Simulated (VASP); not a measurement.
Set up this calculation in VASP 6.6.1, as the native input.

```yaml
Task: single point
Functional: r2SCAN
Potentials_or_basis: VASP PAW PBE potentials, release 64 (B, N)
Cutoff: 660 eV
k_mesh: 12 × 12 × 6
Occupations: gaussian, width 0.02 eV
Spin: no spin polarisation
Dipole_correction: no
Further_INCAR_settings: ALGO = Normal; EDIFF = 1e-06; NBANDS = 16
```

The system is BN.

```
B N
1.0
     2.54397    0.00000    0.00000
    -1.27199    2.20314    0.00000
     0.00000    0.00000    4.20774
B N
2 2
Cartesian
  0.0000 1.4688 -0.0013
  1.2720 0.7344 2.1026
  0.0000 1.4688 1.5750
  1.2720 0.7344 3.6788
```

These files were run (other wordings do the same):

POSCAR

```
BN
1.0
    2.5439715479      0.0000000000      0.0000000000
   -1.2719857739      2.2031439870      0.0000000000
    0.0000000000      0.0000000000      4.2077410470
B N
2 2
Direct
    0.3333333333      0.6666666667     -0.0002997577
    0.6666666667      0.3333333333      0.4997002423
    0.3333333333      0.6666666667      0.3742997577
    0.6666666667      0.3333333333      0.8742997577
```

INCAR.step1

```
  ALGO = Normal
  EDIFF = 1E-5
  ENCUT = 660
  GGA = PE
  GGA_COMPAT = False
  ISMEAR = 0
  LASPH = True
  LCHARG = False
  LREAL = False
  LWAVE = True
  NBANDS = 16
  NELM = 120
  PREC = Accurate
  SIGMA = 0.02
```

INCAR.step2

```
  ALGO = Normal
  EDIFF = 1E-6
  ENCUT = 660
  GGA_COMPAT = False
  ISIF = 2
  ISMEAR = 0
  ISTART = 1
  LASPH = True
  LCHARG = True
  LELF = True
  LMIXTAU = True
  LREAL = False
  LVHAR = True
  LWAVE = False
  METAGGA = R2SCAN
  NBANDS = 16
  NELM = 120
  PREC = Accurate
  SIGMA = 0.02
```

KPOINTS

```
k-points
0
Gamma
  12 12 6
```

Potentials or basis: VASP PAW PBE potentials, release 64 (B, N).

The run is started by

```sh
$ cat potpaw_PBE.64/B/POTCAR potpaw_PBE.64/N/POTCAR > POTCAR
$ cp INCAR.step1 INCAR
$ mpirun -np 1 vasp_std > vasp.out
$ cp INCAR.step2 INCAR
$ mpirun -np 1 vasp_std > vasp.out
```

Results of the run:

The pressure is 1.2 GPa, the largest force is 0.003 eV/Å and the band gap on the k mesh is 5.72 eV (least direct gap 8.98 eV).

Caveat: the PAW data sets were made with another functional, which shifts forces and pressure a little.

Run time: 71 s on 1 thread of Intel Xeon 8481C, on a shared host, peak memory 0.18 GiB.
